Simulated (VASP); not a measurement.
# HfS2 (d.a) in VASP: single point with revPBE+D3(BJ)

Aim: the single point of HfS2 (d.a) with revPBE+D3(BJ).

Program: VASP 6.6.1. These are calculated values, not measurements. Logs are shortened: lines on timing, memory, paths and dates and some standing lists are left out, and cuts for length are marked.

### Step 1. The cell of the first run

The cell holds a slab with vacuum, 3 atoms: a = 3.587 Å, b = 3.587 Å, c = 22.480 Å, α = 90.00°, β = 90.00°, γ = 120.00°.

### Step 2. Single point, revPBE+D3(BJ)

Input file INCAR:

```
PREC = Accurate
ENCUT = 400
EDIFF = 1E-6
ISMEAR = 0
SIGMA = 0.04
LREAL = F
LASPH = T
NELM = 120
ALGO = Normal
ISIF = 2
LWAVE = F
LCHARG = F
LDIPOL = T
IDIPOL = 3
DIPOL = 0.5 0.5 0.406
GGA = RE
IVDW = 12
NBANDS = 18
GGA_COMPAT = F
NELMDL = -8
```

Input file KPOINTS:

```
Automatic mesh
0
Gamma
  12 12 1
```

Input file POSCAR:

```
HfS2
1.0
    3.5872878843      0.0000000000      0.0000000000
   -1.7936439421      3.1066824385      0.0000000000
    0.0000000000      0.0000000000     22.4800000000
S Hf
2 1
Direct
    0.3333333333      0.6666666667      0.3404641349
    0.6666666667      0.3333333333      0.4715756573
    0.0000000000      0.0000000000      0.4058874739
```

Potentials or basis: VASP PAW PBE potentials, release 64 (S, Hf_pv).

The run is started by

```console
> cat potpaw_PBE.64/S/POTCAR potpaw_PBE.64/Hf_pv/POTCAR > POTCAR
> mpirun -np 1 vasp_std > vasp.out
```

OUTCAR:

```text
PREC = Accurate
   ENCUT = 400
   EDIFF = 1E-6
   ISMEAR = 0
   LREAL = F
   LASPH = T
   NELM = 120
   ISIF = 2
   GGA = RE
   IVDW = 12
   NELMDL = -8
 IVDW          = 12

 ion  position               nearest neighbor table
   1  0.333  0.667  0.340-   3 2.54   3 2.54   3 2.54
   2  0.667  0.333  0.472-   3 2.54   3 2.54   3 2.54
   3  0.000  0.000  0.406-   1 2.54   1 2.54   1 2.54   2 2.54   2 2.54   2 2.54

  LATTYP: Found a hexagonal cell.
 ALAT       =     3.5872878843
 C/A-ratio  =     6.2665726100

  Lattice vectors:

 A1 = (   3.5872878843,   0.0000000000,   0.0000000000)
 A2 = (  -1.7936439421,   3.1066824385,   0.0000000000)
 A3 = (   0.0000000000,   0.0000000000,  22.4800000000)

Analysis of symmetry for initial positions (statically):
=====================================================================
 Subroutine PRICEL returns:
 Original cell was already a primitive cell.

 Routine SETGRP: Setting up the symmetry group for a
 hexagonal supercell.

 Subroutine GETGRP returns: Found  6 space group operations
 (whereof  6 operations were pure point group operations)
 out of a pool of 24 trial point group operations.

The static configuration has the point symmetry C_3v.

Analysis of symmetry for dynamics (positions and initial velocities):
=====================================================================
 Subroutine PRICEL returns:
 Original cell was already a primitive cell.

 Routine SETGRP: Setting up the symmetry group for a
 hexagonal supercell.

 Subroutine GETGRP returns: Found  6 space group operations
 (whereof  6 operations were pure point group operations)
 out of a pool of 24 trial point group operations.

The dynamic configuration has the point symmetry C_3v.

 Subroutine INISYM returns: Found  6 space group operations
 (whereof  6 operations are pure point group operations),
 and found     1 'primitive' translations

----------------------------------------------------------------------------------------

                                     Primitive cell

  volume of cell :     250.5298

  direct lattice vectors                    reciprocal lattice vectors
     3.587287884  0.000000000  0.000000000     0.278762127  0.160943389  0.000000000
    -1.793643942  3.106682439  0.000000000     0.000000000  0.321886778  0.000000000
     0.000000000  0.000000000 22.480000000     0.000000000  0.000000000  0.044483986

  length of vectors
     3.587287884  3.587287884 22.480000000     0.321886778  0.321886778  0.044483986

  position of ions in fractional coordinates (direct lattice)
     0.333333333  0.666666667  0.340464135
     0.666666667  0.333333333  0.471575657
     0.000000000  0.000000000  0.405887474

  ion indices of the primitive-cell ions
   primitive index   ion index
                 1           1
                 2           2
                 3           3

----------------------------------------------------------------------------------------

 KPOINTS: Automatic mesh

Automatic generation of k-mesh.
 Grid dimensions read from file:
 generate k-points for:   12   12    1

 Generating k-lattice:

  Cartesian coordinates                     Fractional coordinates (reciprocal lattice)
     0.023230177  0.013411949  0.000000000     0.083333333  0.000000000  0.000000000
     0.000000000  0.026823898  0.000000000     0.000000000  0.083333333  0.000000000
     0.000000000  0.000000000  0.044483986     0.000000000  0.000000000  1.000000000

  Length of vectors
     0.026823898  0.026823898  0.044483986

  Shift w.r.t. Gamma in fractional coordinates (k-lattice)
     0.000000000  0.000000000  0.000000000

 Subroutine IBZKPT returns following result:
 ===========================================

 Found     19 irreducible k-points:

 Following reciprocal coordinates:
            Coordinates               Weight
  0.000000  0.000000  0.000000      1.000000
  0.083333  0.000000  0.000000      6.000000
  0.166667 -0.000000  0.000000      6.000000
  0.250000  0.000000  0.000000      6.000000
  0.333333 -0.000000  0.000000      6.000000
  0.416667 -0.000000  0.000000      6.000000
[... 11 lines left out ...]
  0.333333  0.250000  0.000000     12.000000
  0.333333  0.333333  0.000000      2.000000
   k-points           NKPTS =     19   k-points in BZ     NKDIM =     19   number of bands    NBANDS=     18
   number of dos      NEDOS =    301   number of ions     NIONS =      3
   total plane-waves  NPLWV =  86400
   dimension x,y,z NGX =    24 NGY =   24 NGZ =  150
   dimension x,y,z NGXF=    48 NGYF=   48 NGZF=  300
   ions per type =               2   1
   NGX,Y,Z   is equivalent  to a cutoff of  11.12, 11.12, 11.09 a.u.
   NGXF,Y,Z  is equivalent  to a cutoff of  22.24, 22.24, 22.19 a.u.
 SYSTEM =  unknown system
   PREC   = accura    normal or accurate (medium, high low for compatibility)
   ISTART =      0    job   : 0-new  1-cont  2-samecut
   ICHARG =      2    charge: 1-file 2-atom 10-const
   ISPIN  =      1    spin polarized calculation?
   LNONCOLLINEAR =      F non collinear calculations
   LSORBIT =      F    spin-orbit coupling
   LASPH  =      T    aspherical Exc in radial PAW
   ENCUT  =  400.0 eV  29.40 Ry    5.42 a.u.   5.85  5.85 36.66*2*pi/ulx,y,z
   NELM   =    120;   NELMIN=  2; NELMDL= -8     # of ELM steps
   EDIFF  = 0.1E-05   stopping-criterion for ELM
   LREAL  =      F    real-space projection
   EDIFFG = 0.1E-04   stopping-criterion for IOM
   NSW    =      0    number of steps for IOM
   IBRION =     -1    ionic relax: 0-MD 1-quasi-New 2-CG
   NFREE  =      0    steps in history (QN), initial steepest desc. (CG)
   ISIF   =      2    stress and relaxation
   ISYM   =      2    0-nonsym 1-usesym 2-fastsym
   POTIM  = 0.5000    time-step for ionic-motion
   TEBEG  =    0.0;   TEEND  =   0.0 temperature during run
   PSTRESS=    0.0 pullay stress
   NELECT =      22.0000    total number of electrons
   NUPDOWN=      -1.0000    fix difference up-down
   EMIN   =  10.00;   EMAX   =-10.00  energy-range for DOS
   EFERMI =   0.00;   METHOD = LEGACY
   ISMEAR =     0;   SIGMA  =   0.04  broadening in eV -4-tet -1-fermi 0-gaus
   EFERMI_NEDOS =   21; number of points for ismear=-14 and -15
   IALGO  =     38    algorithm
   IMIX   =      4    mixing-type and parameters
     AMIX     =   0.40;   BMIX     =  1.00
     AMIX_MAG =   1.60;   BMIX_MAG =  1.00
  volume/ion in A,a.u.               =      83.51       563.55
  Fermi-wavevector in a.u.,A,eV,Ry     =   0.727661  1.375080  7.204161  0.529491
  Thomas-Fermi vector in A             =   1.818941
   LORBIT       =      0    0 simple, 1 ext, 2 COOP (PROOUT), +10 PAW based schemes
   GGA     = RE    functional components
   LHFCALC =     F    Hartree Fock is set to
   AEXX    =    0.0000 exact exchange contribution
   IVDW    =    12    specifies the selected vdW correction
   LEPSILON=     F    determine dielectric tensor
   LRPA    =     F    only Hartree local field effects (RPA)
 non-spin polarized calculation
 Gauss-broadening in eV      SIGMA  =   0.04
  energy-cutoff  :      400.00
  volume of cell :      250.53
 maximum number of plane-waves:      4580
 NGX is ok and might be reduce to    24
   NGX = 11   NGY = 11   NGZ = 73

 dipolmoment           0.000000      0.000000     -0.000001 electrons x Angstroem

 number of electron      22.0000002 magnetization

 dipolmoment           0.000000      0.000000      0.001223 electrons x Angstroem

 Free energy of the ion-electron system (eV)
  ---------------------------------------------------
  ext. energy  EPLUGINS =         0.00000000
  ---------------------------------------------------
  free energy    TOTEN  =       -22.07297854 eV

  energy without entropy =      -22.07297854  energy(sigma->0) =      -22.07297854

 E-fermi :  -3.4106     XC(G=0):  -2.9958

 val. band max:       -3.6704660535   @ k =   0.0000   0.0000   0.0000
 cond. band min:      -2.5223120568   @ k =   0.5000   0.0000   0.0000
 fundamental gap:      1.1481539966
 Fermi energy:        -3.4105924662

 k-point     1 :       0.0000    0.0000    0.0000
  band No.  band energies     occupation
      1     -34.3503      2.00000
      2     -34.2348      2.00000
      3     -34.2348      2.00000
      4     -16.5969      2.00000
      5     -15.2285      2.00000
      6      -7.8976      2.00000
[... 10 lines left out ...]
     17       1.9841      0.00000
     18       2.1433      0.00000

 k-point     2 :       0.0833    0.0000    0.0000
  band No.  band energies     occupation
      1     -34.3475      2.00000
      2     -34.2494      2.00000
      3     -34.2381      2.00000
      4     -16.5140      2.00000
      5     -15.2309      2.00000
      6      -7.8040      2.00000
[... 10 lines left out ...]
     17       1.9485      0.00000
     18       2.3040      0.00000

 k-point     3 :       0.1667   -0.0000    0.0000
  band No.  band energies     occupation
      1     -34.3398      2.00000
      2     -34.2890      2.00000
      3     -34.2470      2.00000
      4     -16.2812      2.00000
      5     -15.2363      2.00000
      6      -7.5513      2.00000
[... 10 lines left out ...]
     17       2.3996      0.00000
     18       2.7060      0.00000

 k-point     4 :       0.2500    0.0000    0.0000
  band No.  band energies     occupation
      1     -34.3434      2.00000
      2     -34.3283      2.00000
      3     -34.2592      2.00000
      4     -15.9493      2.00000
      5     -15.2350      2.00000
      6      -7.3588      2.00000
[... 10 lines left out ...]
     17       2.9995      0.00000
     18       3.2543      0.00000

 k-point     5 :       0.3333   -0.0000    0.0000
  band No.  band energies     occupation
      1     -34.3957      2.00000
      2     -34.3181      2.00000
      3     -34.2713      2.00000
      4     -15.6288      2.00000
      5     -15.1864      2.00000
      6      -7.7427      2.00000
[... 10 lines left out ...]
     17       3.1093      0.00000
     18       3.8420      0.00000

 k-point     6 :       0.4167   -0.0000    0.0000
  band No.  band energies     occupation
      1     -34.4339      2.00000
      2     -34.3103      2.00000
      3     -34.2802      2.00000
      4     -15.4797      2.00000
      5     -15.0324      2.00000
      6      -8.2787      2.00000
[... 10 lines left out ...]
     17       3.1098      0.00000
     18       3.2174      0.00000

 k-point     7 :       0.5000    0.0000    0.0000
  band No.  band energies     occupation
      1     -34.4478      2.00000
      2     -34.3075      2.00000
      3     -34.2834      2.00000
      4     -15.4544      2.00000
      5     -14.9374      2.00000
      6      -8.4970      2.00000
[... 10 lines left out ...]
     17       2.7336      0.00000
     18       3.8569      0.00000

 k-point     8 :       0.0833    0.0833    0.0000
  band No.  band energies     occupation
      1     -34.3422      2.00000
      2     -34.2758      2.00000
      3     -34.2449      2.00000
      4     -16.3559      2.00000
      5     -15.2350      2.00000
      6      -7.6276      2.00000
[... 10 lines left out ...]
     17       2.2812      0.00000
     18       2.5830      0.00000
[... 124 lines left out ...]
     17       3.8551      0.00000
     18       4.1570      0.00000

 k-point    15 :       0.3333    0.1667    0.0000
  band No.  band energies     occupation
      1     -34.4203      2.00000
      2     -34.3126      2.00000
      3     -34.3067      2.00000
      4     -15.3346      2.00000
      5     -15.0765      2.00000
      6      -7.9921      2.00000
[... 10 lines left out ...]
     17       3.6517      0.00000
     18       4.1030      0.00000

 k-point    16 :       0.4167    0.1667    0.0000
  band No.  band energies     occupation
      1     -34.4294      2.00000
      2     -34.3174      2.00000
      3     -34.3052      2.00000
      4     -15.3212      2.00000
      5     -14.9861      2.00000
      6      -8.1644      2.00000
[... 10 lines left out ...]
     17       3.7702      0.00000
     18       4.0308      0.00000

 k-point    17 :       0.2500    0.2500    0.0000
  band No.  band energies     occupation
      1     -34.4070      2.00000
      2     -34.3257      2.00000
      3     -34.3072      2.00000
      4     -15.2215      2.00000
      5     -15.1959      2.00000
      6      -7.7004      2.00000
[... 10 lines left out ...]
     17       4.1932      0.00000
     18       4.4491      0.00000

 k-point    18 :       0.3333    0.2500    0.0000
  band No.  band energies     occupation
      1     -34.4087      2.00000
      2     -34.3471      2.00000
      3     -34.3038      2.00000
      4     -15.1992      2.00000
      5     -15.0595      2.00000
      6      -7.7801      2.00000
[... 10 lines left out ...]
     17       4.2028      0.00000
     18       4.6782      0.00000

 k-point    19 :       0.3333    0.3333    0.0000
  band No.  band energies     occupation
      1     -34.3825      2.00000
      2     -34.3821      2.00000
      3     -34.3025      2.00000
      4     -15.1132      2.00000
      5     -15.0896      2.00000
      6      -7.4425      2.00000
[... 10 lines left out ...]
     17       4.2687      0.00000
     18       5.5765      0.00000

------------------------ aborting loop because EDIFF is reached ----------------------------------------

 vacuum level on the upper side and lower side of the slab       (xc-potential included)        -0.168        -0.186

 Edisp (eV)   -1.36569

 E8    (eV) :    -0.9776

  FORCE on cell =-STRESS in cart. coord.  units (eV):
  Direction    XX          YY          ZZ          XY          YZ          ZX
  --------------------------------------------------------------------------------------
  -------------------------------------------------------------------------------------
  Total       0.15440     0.15440    -0.23737     0.00000     0.00000     0.00000
  in kB       0.98739     0.98739    -1.51800     0.00000     0.00000     0.00000
  external pressure =        0.15 kB  Pullay stress =        0.00 kB

 VOLUME and BASIS-vectors are now :
 -----------------------------------------------------------------------------
  energy-cutoff  :      400.00
  volume of cell :      250.53
      direct lattice vectors                 reciprocal lattice vectors
     3.587287884  0.000000000  0.000000000     0.278762127  0.160943389  0.000000000
    -1.793643942  3.106682439  0.000000000     0.000000000  0.321886778  0.000000000
     0.000000000  0.000000000 22.480000000     0.000000000  0.000000000  0.044483986

 POSITION                                       TOTAL-FORCE (eV/Angst)
 -----------------------------------------------------------------------------------
     -0.00000      2.07112      7.65363         0.000000      0.000000      0.042317
      1.79364      1.03556     10.60102         0.000000      0.000000     -0.097987
      0.00000      0.00000      9.12435        -0.000000      0.000000      0.055670
 -----------------------------------------------------------------------------------
    total drift:                               -0.000000      0.000000     -0.000720

  FREE ENERGIE OF THE ION-ELECTRON SYSTEM (eV)
  ---------------------------------------------------
  free  energy   TOTEN  =       -23.4386642470 eV

  energy  without entropy=      -23.4386642470  energy(sigma->0) =      -23.43866425

 vacuum level on the upper side and lower side of the slab         2.372         2.353
```

Wall time 2 min (1 thread of Intel Xeon 6975P-C, shared host); peak memory 0.29 GiB.

What came out:

```yaml
Free_energy: -23.4387 eV
Largest_force: 0.098 eV/Å
Band_gap_on_the_k_mesh: 1.15 eV, indirect (least direct gap 2.11 eV)
Dispersion_energy_per_atom: -0.455 eV
```

Forces in eV/Å, atoms in the order of the input:
```
S    0.000  0.000  0.042
S    0.000  0.000 -0.098
Hf   0.000  0.000  0.056
```

Caveat: the PAW data sets were made with another functional, which shifts forces and pressure a little; spin-orbit coupling is left out, which moves the levels of the heavy elements.
